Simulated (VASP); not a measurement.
# KZnCl3 (Pm-3m) in VASP: notebook

KZnCl3 is run at these levels: HSE06, PBE, PBE-based screened hybrid with 10 % exact exchange; tasks: single point.

Program: VASP 6.6.1. These are calculated values, not measurements. Logs are shortened: lines on timing, memory, paths and dates and some standing lists are left out, and cuts for length are marked.

## (1) The cell of the first run

It takes space group Pm-3m (No. 221, cubic). Conventional cell: a = 4.900 Å, b = 4.900 Å, c = 4.900 Å, α = 90.00°, β = 90.00°, γ = 90.00°. K (site symmetry m-3m) has 12 Cl at 3.46 Å and 8 Zn at 4.24 Å within 4.6 Å. Within 3.2 Å of Zn (site symmetry m-3m) lie 6 Cl at 2.45 Å. Within 3.2 Å of Cl (site symmetry 4/mmm) lie 2 Zn at 2.45 Å.

## (2) Single point, HSE06

POSCAR

```
KZnCl3
1.0
    4.9001150840      0.0000000000      0.0000000000
    0.0000000000      4.9001150840      0.0000000000
    0.0000000000      0.0000000000      4.9001150840
K Zn Cl
1 1 3
Direct
    0.0000000000      0.0000000000      0.0000000000
    0.5000000000      0.5000000000      0.5000000000
    0.5000000000      0.5000000000      0.0000000000
    0.5000000000      0.0000000000      0.5000000000
    0.0000000000      0.5000000000      0.5000000000
```

INCAR.step1

```
SYSTEM = KZnCl3
  PREC = Accurate
  ENCUT = 400
  EDIFF = 1E-5
  ISMEAR = 0
  SIGMA = 0.01
  LREAL = .FALSE.
  LASPH = .TRUE.
  NELM = 120
  ALGO = Normal
  ISIF = 2
  LWAVE = .TRUE.
  LCHARG = .FALSE.
  NBANDS = 29
  GGA = PE
  GGA_COMPAT = .FALSE.
```

INCAR.step2

```
SYSTEM = KZnCl3
  PREC = Accurate
  ENCUT = 400
  EDIFF = 1E-6
  ISMEAR = 0
  SIGMA = 0.01
  LREAL = .FALSE.
  LASPH = .TRUE.
  NELM = 120
  ALGO = Normal
  ISIF = 2
  LWAVE = .FALSE.
  LCHARG = .FALSE.
  GGA = PE
  LHFCALC = .TRUE.
  HFSCREEN = 0.2079
  PRECFOCK = Normal
  NBANDS = 29
  ISTART = 1
  GGA_COMPAT = .FALSE.
```

KPOINTS

```
regular mesh
0
G
  2 2 2
  0 0 0
```

Potentials or basis: VASP PAW PBE potentials, release 64 (K_sv, Zn, Cl).

Launch:

```
cat potpaw_PBE.64/K_sv/POTCAR potpaw_PBE.64/Zn/POTCAR potpaw_PBE.64/Cl/POTCAR > POTCAR
cp INCAR.step1 INCAR
mpirun -np 1 vasp_std > vasp.out
cp INCAR.step2 INCAR
mpirun -np 1 vasp_std > vasp.out
```

OUTCAR:

```text
SYSTEM = KZnCl3
   PREC = Accurate
   ENCUT = 400
   EDIFF = 1E-6
   ISMEAR = 0
   LREAL = .FALSE.
   LASPH = .TRUE.
   NELM = 120
   ISIF = 2
   GGA = PE
   LHFCALC = .TRUE.
   HFSCREEN = 0.2079
   PRECFOCK = Normal
   ISTART = 1

 ion  position               nearest neighbor table
   1  0.000  0.000  0.000-
   2  0.500  0.500  0.500-   3 2.45   4 2.45   5 2.45   3 2.45   4 2.45   5 2.45
   3  0.500  0.500  0.000-   2 2.45   2 2.45
   4  0.500  0.000  0.500-   2 2.45   2 2.45
   5  0.000  0.500  0.500-   2 2.45   2 2.45

  LATTYP: Found a simple cubic cell.
 ALAT       =     4.9001150840

  Lattice vectors:

 A1 = (   4.9001150840,   0.0000000000,   0.0000000000)
 A2 = (   0.0000000000,   4.9001150840,   0.0000000000)
 A3 = (   0.0000000000,   0.0000000000,   4.9001150840)

Analysis of symmetry for initial positions (statically):
=====================================================================
 Subroutine PRICEL returns:
 Original cell was already a primitive cell.

 Routine SETGRP: Setting up the symmetry group for a
 simple cubic supercell.

 Subroutine GETGRP returns: Found 48 space group operations
 (whereof 48 operations were pure point group operations)
 out of a pool of 48 trial point group operations.

The static configuration has the point symmetry O_h .

Analysis of symmetry for dynamics (positions and initial velocities):
=====================================================================
 Subroutine PRICEL returns:
 Original cell was already a primitive cell.

 Routine SETGRP: Setting up the symmetry group for a
 simple cubic supercell.

 Subroutine GETGRP returns: Found 48 space group operations
 (whereof 48 operations were pure point group operations)
 out of a pool of 48 trial point group operations.

The dynamic configuration has the point symmetry O_h .

 Subroutine INISYM returns: Found 48 space group operations
 (whereof 48 operations are pure point group operations),
 and found     1 'primitive' translations

----------------------------------------------------------------------------------------

                                     Primitive cell

  volume of cell :     117.6573

  direct lattice vectors                    reciprocal lattice vectors
     4.900115084  0.000000000  0.000000000     0.204076840  0.000000000  0.000000000
     0.000000000  4.900115084  0.000000000     0.000000000  0.204076840  0.000000000
     0.000000000  0.000000000  4.900115084     0.000000000  0.000000000  0.204076840

  length of vectors
     4.900115084  4.900115084  4.900115084     0.204076840  0.204076840  0.204076840

  position of ions in fractional coordinates (direct lattice)
     0.000000000  0.000000000  0.000000000
     0.500000000  0.500000000  0.500000000
     0.500000000  0.500000000  0.000000000
     0.500000000  0.000000000  0.500000000
     0.000000000  0.500000000  0.500000000

  ion indices of the primitive-cell ions
   primitive index   ion index
                 1           1
                 2           2
                 3           3
                 4           4
                 5           5

----------------------------------------------------------------------------------------

 KPOINTS: regular mesh

Automatic generation of k-mesh.
 Grid dimensions read from file:
 generate k-points for:    2    2    2

 Generating k-lattice:

  Cartesian coordinates                     Fractional coordinates (reciprocal lattice)
     0.102038420  0.000000000  0.000000000     0.500000000  0.000000000  0.000000000
     0.000000000  0.102038420  0.000000000     0.000000000  0.500000000  0.000000000
     0.000000000  0.000000000  0.102038420     0.000000000  0.000000000  0.500000000

  Length of vectors
     0.102038420  0.102038420  0.102038420

  Shift w.r.t. Gamma in fractional coordinates (k-lattice)
     0.000000000  0.000000000  0.000000000

 Subroutine IBZKPT returns following result:
 ===========================================

 Found      4 irreducible k-points:

 Following reciprocal coordinates:
            Coordinates               Weight
  0.000000  0.000000  0.000000      1.000000
  0.500000  0.000000  0.000000      3.000000
  0.500000  0.500000  0.000000      3.000000
  0.500000  0.500000  0.500000      1.000000
   k-points           NKPTS =      4   k-points in BZ     NKDIM =      8   number of bands    NBANDS=     29
   number of dos      NEDOS =    301   number of ions     NIONS =      5
   total plane-waves  NPLWV =  32768
   dimension x,y,z NGX =    32 NGY =   32 NGZ =   32
   dimension x,y,z NGXF=    64 NGYF=   64 NGZF=   64
   ions per type =               1   1   3
   NGX,Y,Z   is equivalent  to a cutoff of  10.86, 10.86, 10.86 a.u.
   NGXF,Y,Z  is equivalent  to a cutoff of  21.71, 21.71, 21.71 a.u.
 SYSTEM =  KZnCl3
   PREC   = accura    normal or accurate (medium, high low for compatibility)
   ISTART =      1    job   : 0-new  1-cont  2-samecut
   ICHARG =      0    charge: 1-file 2-atom 10-const
   ISPIN  =      1    spin polarized calculation?
   LNONCOLLINEAR =      F non collinear calculations
   LSORBIT =      F    spin-orbit coupling
   LASPH  =      T    aspherical Exc in radial PAW
   ENCUT  =  400.0 eV  29.40 Ry    5.42 a.u.   7.99  7.99  7.99*2*pi/ulx,y,z
   NELM   =    120;   NELMIN=  2; NELMDL=  0     # of ELM steps
   EDIFF  = 0.1E-05   stopping-criterion for ELM
   LREAL  =      F    real-space projection
   EDIFFG = 0.1E-04   stopping-criterion for IOM
   NSW    =      0    number of steps for IOM
   IBRION =     -1    ionic relax: 0-MD 1-quasi-New 2-CG
   NFREE  =      0    steps in history (QN), initial steepest desc. (CG)
   ISIF   =      2    stress and relaxation
   ISYM   =      3    0-nonsym 1-usesym 2-fastsym
   POTIM  = 0.5000    time-step for ionic-motion
   TEBEG  =    0.0;   TEEND  =   0.0 temperature during run
   PSTRESS=    0.0 pullay stress
   NELECT =      42.0000    total number of electrons
   NUPDOWN=      -1.0000    fix difference up-down
   EMIN   =  10.00;   EMAX   =-10.00  energy-range for DOS
   EFERMI =   0.00;   METHOD = LEGACY
   ISMEAR =     0;   SIGMA  =   0.01  broadening in eV -4-tet -1-fermi 0-gaus
   EFERMI_NEDOS =   21; number of points for ismear=-14 and -15
   IALGO  =     38    algorithm
   IMIX   =      1    mixing-type and parameters
     AMIX     =   0.40;   BMIX     =  1.00
[... 15 lines left out ...]
   ENCUTFOCK=  -1.0 apply spherical cutoff to Coloumb kernel
   IVDW    =     0    specifies the selected vdW correction
   LEPSILON=     F    determine dielectric tensor
   LRPA    =     F    only Hartree local field effects (RPA)
 non-spin polarized calculation
 Gauss-broadening in eV      SIGMA  =   0.01
  energy-cutoff  :      400.00
  volume of cell :      117.66
 maximum number of plane-waves:      2176
 NGX is ok and might be reduce to    32

 number of electron      41.9999985 magnetization

 Free energy of the ion-electron system (eV)
  ---------------------------------------------------
  ext. energy  EPLUGINS =         0.00000000
  ---------------------------------------------------
  free energy    TOTEN  =       -17.89161589 eV

  energy without entropy =      -17.89161589  energy(sigma->0) =      -17.89161589

 E-fermi :  -0.7364     XC(G=0):  -7.2850

 val. band max:       -0.8685258362   @ k =   0.5000   0.5000   0.5000
 cond. band min:       2.2163131333   @ k =   0.0000   0.0000   0.0000
 fundamental gap:      3.0848389695
 Fermi energy:        -0.7363824642

 k-point     1 :       0.0000    0.0000    0.0000
  band No.  band energies     occupation
      1     -30.8214      2.00000
      2     -16.1167      2.00000
      3     -15.0358      2.00000
      4     -15.0358      2.00000
      5     -12.9539      2.00000
      6     -12.9539      2.00000
      7     -12.9539      2.00000
      8      -7.3883      2.00000
      9      -7.3883      2.00000
     10      -7.3883      2.00000
     11      -7.2299      2.00000
     12      -7.2299      2.00000
     13      -4.3622      2.00000
     14      -4.3622      2.00000
     15      -4.3622      2.00000
     16      -1.7478      2.00000
     17      -1.7478      2.00000
     18      -1.7478      2.00000
     19      -1.3602      2.00000
     20      -1.3602      2.00000
     21      -1.3602      2.00000
     22       2.2163      0.00000
     23       6.0427      0.00000
     24       7.6113      0.00000
     25       7.6113      0.00000
     26       8.5745      0.00000
     27       8.5745      0.00000
     28       8.5745      0.00000
     29      12.2238      0.00000

 k-point     2 :       0.5000    0.0000    0.0000
  band No.  band energies     occupation
      1     -30.8204      2.00000
      2     -15.8326      2.00000
      3     -15.3220      2.00000
      4     -15.0253      2.00000
      5     -12.9464      2.00000
      6     -12.9464      2.00000
      7     -12.8945      2.00000
      8      -7.8500      2.00000
      9      -7.4283      2.00000
     10      -7.4283      2.00000
     11      -7.3877      2.00000
     12      -7.2293      2.00000
     13      -4.0779      2.00000
     14      -4.0779      2.00000
     15      -3.5084      2.00000
     16      -2.7242      2.00000
     17      -2.0383      2.00000
     18      -2.0383      2.00000
     19      -2.0043      2.00000
     20      -1.5562      2.00000
     21      -1.5562      2.00000
     22       5.2489      0.00000
     23       8.0840      0.00000
     24       8.2609      0.00000
     25       9.2333      0.00000
     26       9.5299      0.00000
     27       9.6265      0.00000
     28      10.1818      0.00000
     29      10.8060      0.00000

 k-point     3 :       0.5000    0.5000    0.0000
  band No.  band energies     occupation
      1     -30.8195      2.00000
      2     -15.4258      2.00000
      3     -15.3362      2.00000
      4     -15.3362      2.00000
      5     -12.9395      2.00000
      6     -12.9251      2.00000
      7     -12.9251      2.00000
      8      -7.9078      2.00000
      9      -7.7363      2.00000
     10      -7.4882      2.00000
     11      -7.4293      2.00000
     12      -7.4293      2.00000
     13      -5.1145      2.00000
     14      -3.6643      2.00000
     15      -3.3141      2.00000
     16      -2.2641      2.00000
     17      -2.2641      2.00000
     18      -2.0984      2.00000
     19      -2.0984      2.00000
     20      -0.9220      2.00000
     21      -0.8893      2.00000
     22       7.4293      0.00000
     23       8.2171      0.00000
     24       8.2171      0.00000
     25       9.2071      0.00000
     26       9.8853      0.00000
     27      10.1343      0.00000
     28      10.1344      0.00000
     29      10.2238      0.00000

 k-point     4 :       0.5000    0.5000    0.5000
  band No.  band energies     occupation
      1     -30.8186      2.00000
      2     -15.2920      2.00000
      3     -15.2920      2.00000
      4     -15.2920      2.00000
      5     -12.9802      2.00000
      6     -12.9802      2.00000
      7     -12.9802      2.00000
      8      -7.9066      2.00000
      9      -7.9066      2.00000
     10      -7.4801      2.00000
     11      -7.4801      2.00000
     12      -7.4801      2.00000
     13      -6.8570      2.00000
     14      -3.1225      2.00000
     15      -3.1225      2.00000
     16      -3.1225      2.00000
     17      -0.9128      2.00000
     18      -0.9128      2.00000
     19      -0.8685      2.00000
     20      -0.8685      2.00000
     21      -0.8685      2.00000
     22       7.0070      0.00000
     23       7.0070      0.00000
     24       7.0070      0.00000
     25       7.2540      0.00000
     26       9.8901      0.00000
     27       9.9989      0.00000
     28       9.9989      0.00000
     29       9.9989      0.00000

------------------------ aborting loop because EDIFF is reached ----------------------------------------

  FORCE on cell =-STRESS in cart. coord.  units (eV):
  Direction    XX          YY          ZZ          XY          YZ          ZX
  --------------------------------------------------------------------------------------
  -------------------------------------------------------------------------------------
  Total        0.6367800      0.6367800      0.6367800     -0.0000000     -0.0000000      0.0000000
  in kB        8.6712391      8.6712391      8.6712391     -0.0000000     -0.0000000      0.0000000
  external PRESSURE =       8.6712391 kB  Pullay stress =       0.0000000 kB

 VOLUME and BASIS-vectors are now :
 -----------------------------------------------------------------------------
  energy-cutoff  :      400.00
  volume of cell :      117.66
      direct lattice vectors                 reciprocal lattice vectors
     4.900115084  0.000000000  0.000000000     0.204076840  0.000000000  0.000000000
     0.000000000  4.900115084  0.000000000     0.000000000  0.204076840  0.000000000
     0.000000000  0.000000000  4.900115084     0.000000000  0.000000000  0.204076840

 POSITION                                       TOTAL-FORCE (eV/Angst)
 -----------------------------------------------------------------------------------
      0.00000      0.00000      0.00000         0.000000      0.000000      0.000000
      2.45006      2.45006      2.45006         0.000000      0.000000      0.000000
      2.45006      2.45006      0.00000         0.000000      0.000000      0.000000
      2.45006      0.00000      2.45006         0.000000      0.000000      0.000000
      0.00000      2.45006      2.45006         0.000000      0.000000      0.000000
 -----------------------------------------------------------------------------------
    total drift:                                0.000003      0.000003      0.000003

  FREE ENERGIE OF THE ION-ELECTRON SYSTEM (eV)
  ---------------------------------------------------
  free  energy   TOTEN  =       -17.8916158920 eV

  energy  without entropy=      -17.8916158920  energy(sigma->0) =      -17.89161589
```

Run time: 2.1 min. Hardware: 1 thread of Intel Xeon (Emerald Rapids), shared host; peak memory 0.3 GiB.

Results:

```
Free energy            : -17.8916 eV
Pressure               : 0.9 GPa
Band gap on the k mesh : 3.08 eV (least direct gap 3.58 eV)
```

Levels at points of the mesh, in eV from the valence-band top:
| k point | band 19 | band 20 | band 21 | band 22 | band 23 | band 24 |
| --- | --- | --- | --- | --- | --- | --- |
| (0.00, 0.00, 0.00) | -0.49 | -0.49 | -0.49 | 3.08 | 6.91 | 8.48 |
| (0.50, 0.00, 0.00) | -1.14 | -0.69 | -0.69 | 6.12 | 8.95 | 9.13 |
| (0.50, 0.50, 0.00) | -1.23 | -0.05 | -0.02 | 8.30 | 9.09 | 9.09 |
| (0.50, 0.50, 0.50) | 0.00 | 0.00 | 0.00 | 7.88 | 7.88 | 7.88 |

Caveat: the k points lie up to 0.64 Å⁻¹ apart; the PAW data sets were made with another functional, which shifts forces and pressure a little. A k mesh can miss the band edges.

## (3) Single point, PBE

INCAR

```
SYSTEM = KZnCl3
PREC = Accurate
ENCUT = 500
EDIFF = 1E-6
ISMEAR = 1
SIGMA = 0.2
LREAL = .FALSE.
LASPH = .TRUE.
NELM = 120
ALGO = Normal
ISIF = 2
LWAVE = .FALSE.
LCHARG = .FALSE.
GGA = PE
NBANDS = 29
GGA_COMPAT = .FALSE.
```

KPOINTS

```
regular mesh
0
G
  4 4 4
  0 0 0
```

POSCAR is that of step 2.

Potentials or basis: VASP PAW PBE potentials, release 64 (K_sv, Zn, Cl).

Launch:

```
cat potpaw_PBE.64/K_sv/POTCAR potpaw_PBE.64/Zn/POTCAR potpaw_PBE.64/Cl/POTCAR > POTCAR
mpirun -np 1 vasp_std > vasp.out
```

Wall time 31 s (1 thread of Intel Xeon 8481C, shared host); peak memory 0.21 GiB.

The run converged. Its results:

```
Free energy            : -14.6368 eV
Pressure               : 1.6 GPa
Band gap on the k mesh : 1.62 eV (least direct gap 2.12 eV)
```

Levels at points of the mesh, in eV from the valence-band top:
```csv
k point,band 17,band 18,band 19,band 20,band 21,band 22,band 23,band 24,band 25,band 26
"(0.00, 0.00, 0.00)",-0.81,-0.81,-0.50,-0.50,-0.50,1.62,5.58,7.08,7.08,8.00
"(0.50, 0.00, 0.00)",-1.07,-1.06,-1.06,-0.67,-0.67,4.59,7.52,7.78,8.58,8.74
"(0.50, 0.50, 0.00)",-1.31,-1.12,-1.12,-0.04,-0.02,6.55,7.55,7.55,8.61,9.09
"(0.50, 0.50, 0.50)",-0.02,-0.02,0.00,0.00,0.00,6.42,6.42,6.42,6.78,8.70
```

A k mesh can miss the band edges.

## (4) Single point, PBE-based screened hybrid with 10 % exact exchange

POSCAR is that of step 3.

INCAR.step1

```
SYSTEM = KZnCl3
ALGO     = Normal         ! electronic algorithm
EDIFF    = 1E-5           ! SCF threshold, eV
ENCUT    = 400            ! plane-wave cutoff, eV
GGA      = PE             ! functional
GGA_COMPAT= .False.      
ISIF     = 2              ! what is computed and relaxed
ISMEAR   = 0              ! smearing method
LASPH    = .True.         ! aspherical terms in the spheres
LCHARG   = .False.        ! write CHGCAR
LREAL    = .False.        ! projectors in reciprocal space
LWAVE    = .True.         ! write WAVECAR
NBANDS   = 29             ! bands
NELM     = 120            ! most SCF steps
PREC     = Accurate       ! precision mode
SIGMA    = 0.01           ! smearing width, eV
```

INCAR.step2

```
SYSTEM = KZnCl3
AEXX     = 0.1            ! exact-exchange fraction
ALGO     = Normal         ! electronic algorithm
EDIFF    = 1E-6           ! SCF threshold, eV
ENCUT    = 400            ! plane-wave cutoff, eV
GGA      = PE             ! functional
GGA_COMPAT= .False.      
HFSCREEN = 0.1            ! screening, 1/A
ISIF     = 2              ! what is computed and relaxed
ISMEAR   = 0              ! smearing method
ISTART   = 1            
LASPH    = .True.         ! aspherical terms in the spheres
LCHARG   = .False.        ! write CHGCAR
LHFCALC  = .True.         ! exact exchange
LREAL    = .False.        ! projectors in reciprocal space
LWAVE    = .False.        ! write WAVECAR
NBANDS   = 29             ! bands
NELM     = 120            ! most SCF steps
PREC     = Accurate       ! precision mode
PRECFOCK = Normal       
SIGMA    = 0.01           ! smearing width, eV
```

KPOINTS

```
k-points
0
Gamma
  2 2 2
  0 0 0
```

Launch:

```
cat potpaw_PBE.64/K_sv/POTCAR potpaw_PBE.64/Zn/POTCAR potpaw_PBE.64/Cl/POTCAR > POTCAR
cp INCAR.step1 INCAR
mpirun -np 1 vasp_std > vasp.out
cp INCAR.step2 INCAR
mpirun -np 1 vasp_std > vasp.out
```

Wall time 1.8 min (1 thread of Intel Xeon 8481C, shared host); peak memory 0.3 GiB.

The run converged. Its results:

```yaml
Free_energy: -16.1712 eV
Pressure: 1.3 GPa
Band_gap_on_the_k_mesh: 2.33 eV (least direct gap 2.83 eV)
```

Levels at points of the mesh, in eV from the valence-band top:
```tsv
k point	band 17	band 18	band 19	band 20	band 21	band 22	band 23	band 24	band 25	band 26
(0.00, 0.00, 0.00)	-0.84	-0.84	-0.50	-0.50	-0.50	2.33	6.26	7.79	7.79	8.72
(0.50, 0.00, 0.00)	-1.11	-1.11	-1.10	-0.68	-0.68	5.34	8.24	8.47	9.34	9.55
(0.50, 0.50, 0.00)	-1.35	-1.17	-1.17	-0.05	-0.02	7.39	8.31	8.31	9.35	9.91
(0.50, 0.50, 0.50)	-0.04	-0.04	0.00	0.00	0.00	7.15	7.15	7.15	7.46	9.67
```

Caveat: the k points lie up to 0.64 Å⁻¹ apart; the PAW data sets were made with another functional, which shifts forces and pressure a little.

## (5) Summary

```tsv
level	k mesh	cutoff (eV)	smearing	grid for exact exchange (PRECFOCK)	share of exact exchange	screening parameter	gap on the mesh (eV)	pressure (GPa)
HSE06	2 × 2 × 2	400	gaussian 0.01 eV	Normal	0.25	0.2079 1/Å	3.08	0.9
PBE	4 × 4 × 4	500	methfessel-paxton 0.2 eV	-	-	-	1.62	1.6
PBE-based screened hybrid with 10 % exact exchange	2 × 2 × 2	400	gaussian 0.01 eV	Normal	0.1	0.1 1/Å	2.33	1.3
```

Alike in all rows: task single point; potentials or basis VASP PAW PBE potentials, release 64 (K_sv, Zn, Cl); no spin polarisation; cell as given.

Caveats: some runs use coarse meshes; the PAW data sets were made with another functional, which shifts forces and pressure a little (at least some runs).

Total energies depend on the potentials used, so only differences within one code and one set of settings carry meaning.
